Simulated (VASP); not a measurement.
A run of VASP 6.6.1 is set up as follows.

INCAR

```
SYSTEM = BeS
  ALGO = Normal
  EDIFF = 1E-6
  ENCUT = 600
  GGA = PE
  GGA_COMPAT = .False.
  ISIF = 2
  ISMEAR = 0
  LASPH = .True.
  LCHARG = .False.
  LREAL = .False.
  LWAVE = .False.
  NBANDS = 11
  NELM = 120
  PREC = Accurate
  SIGMA = 0.01
```

KPOINTS

```
k-points
0
Gamma
  14 14 14
  0 0 0
```

File POSCAR:

```
BeS
1.0
    0.0000000000      2.4343062304      2.4343062304
    2.4343062304      0.0000000000      2.4343062304
    2.4343062304      2.4343062304      0.0000000000
Be S
1 1
Direct
    0.0000000000      0.0000000000      0.0000000000
    0.2500000000      0.2500000000      0.2500000000
```

Potentials or basis: VASP PAW PBE potentials, release 64 (Be, S).

Run with:

```bash
$ cat potpaw_PBE.64/Be/POTCAR potpaw_PBE.64/S/POTCAR > POTCAR
$ mpirun -np 1 vasp_std > vasp.out
```

(1) Estimate the pressure.

(2) Estimate the band gap on the k mesh.

Answers

(1) 0.5 GPa.

(2) 3.14 eV, indirect (least direct gap 5.67 eV).

The PBE single point behind this (2 atoms in its input) took 25 s on one MPI rank of Intel Xeon Platinum 8375C (Ice Lake). The host was shared, so the time is rough.
